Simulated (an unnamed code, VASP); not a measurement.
**Two plane-wave programs on SnO2**

```xyz
6
Lattice="4.7201 0.0000 0.0000 0.0000 4.7206 0.0000 0.0000 0.0000 3.1888" Properties=species:S:1:pos:R:3 pbc="T T T"
Sn    2.3908    2.3958    1.5944
Sn   -0.0308    0.0355    0.0000
O     1.4945    1.3769    0.0000
O     3.6276    0.7200    1.5944
O     0.8658    3.7375    1.5944
O     3.4528    3.0801    0.0000
```

Change from the starting cell: mode 4 frozen in at -0.090 Å and mode 7 at +0.174 Å (largest displacements).

Alike in both runs: task single point; functional LDA; k mesh 6 × 6 × 8; occupations gaussian, width 0.05 eV; no spin polarisation.

```csv
,VASP,unnamed code
version,VASP 6.6.1,unnamed code
potentials or method,"VASP PAW LDA potentials, release 64 (Sn_d, O)","scalar-relativistic, plane waves, PAW"
plane-wave cutoff (eV),520,520
valence electrons in the cell,52,52
```

```tsv
	VASP	unnamed code	unnamed code less VASP
gap on the k mesh at the Fermi level (eV)	1.22	1.20	-0.021
least direct gap on the mesh (eV)	1.22	1.20	-0.021
pressure (GPa)	0.0	-1.3	-1.33
traceless stress, the component that is largest in VASP (GPa)	1.36	0.98	-0.386
rms of the force components (eV/Å)	0.373	0.371	-0.0019
```

The unnamed code warns that its potentials were made for another functional, while VASP's fit it. LDA's correlation is that of Perdew and Zunger in VASP and of Perdew and Wang (1992) in the unnamed code. Atom by atom the forces differ by 0.017 eV/Å (rms over components).

Run times:

|  | VASP | unnamed code |
| --- | --- | --- |
| wall time | not given | 18 s |
| run on | 1 core | 2 threads |
| processor | AMD EPYC 9R45 (Zen 5) | Intel Xeon Platinum 8375C (Ice Lake) |
| launch command | `mpirun -np 1 vasp_std > vasp.out` | `dft run input.yaml --threads 2 --pin off --max-ram 4096MiB --backend cpu --events-out ev --progress --plain --runs-dir out` |

Each run was timed once on a shared host, so it is rough. A time includes anything else that the run computed. The unnamed code was a development build.
